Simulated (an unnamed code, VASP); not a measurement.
**HfN in VASP and in the unnamed code**

```
CELL_PARAMETERS angstrom
3.20005 0.00000 0.00000
0.00000 3.20005 0.00000
0.00000 0.00000 20.52560
ATOMIC_POSITIONS crystal
Hf 0.25000 0.25000 0.38976
Hf 0.75000 0.75000 0.50000
Hf 0.25000 0.25000 0.61024
N 0.75000 0.75000 0.38976
N 0.25000 0.25000 0.50000
N 0.75000 0.75000 0.61024
```

Alike in both runs: task single point; functional r2SCAN; k mesh 13 × 13 × 1; occupations fermi-dirac, width 0.1 eV; no spin polarisation.

|  | VASP | unnamed code |
| --- | --- | --- |
| version | VASP 6.6.1 | unnamed code |
| potentials or method | VASP PAW PBE potentials, release 64 (Hf_pv, N) | PAW with the unnamed code's default frozen-core files, scalar-relativistic |
| plane-wave cutoff (eV) | 520 | 500 |
| valence electrons in the cell | 45 | 93 |

|  | VASP | unnamed code | unnamed code less VASP |
| --- | --- | --- | --- |
| rms of the force components (eV/Å) | 0.564 | 0.547 | -0.0166 |

VASP's potentials were made for PBE, not for r2SCAN. VASP's potentials hold 45 valence electrons a cell and the unnamed code's 93, so a difference there can come from the potentials and not from the codes.

Neither program's run includes spin-orbit coupling.

Run times:

|  | VASP | unnamed code |
| --- | --- | --- |
| wall time | not given | 40 s |
| run on | 1 core | 2 threads |
| processor | Intel Xeon 6975P-C (Granite Rapids) | Intel Xeon Platinum 8259CL (Skylake/Cascade Lake) |
| launch command | `mpirun -np 1 vasp_std > vasp.out` | `dft run input.yaml --threads 2 --pin off --max-ram 4096MiB --backend cpu --events-out ev --progress --plain --runs-dir out` |

Each run was timed once on a host shared with other jobs, which can slow it. A run may also have computed things that aren't shown. The unnamed code was a development build. These times show the scale of the cost.
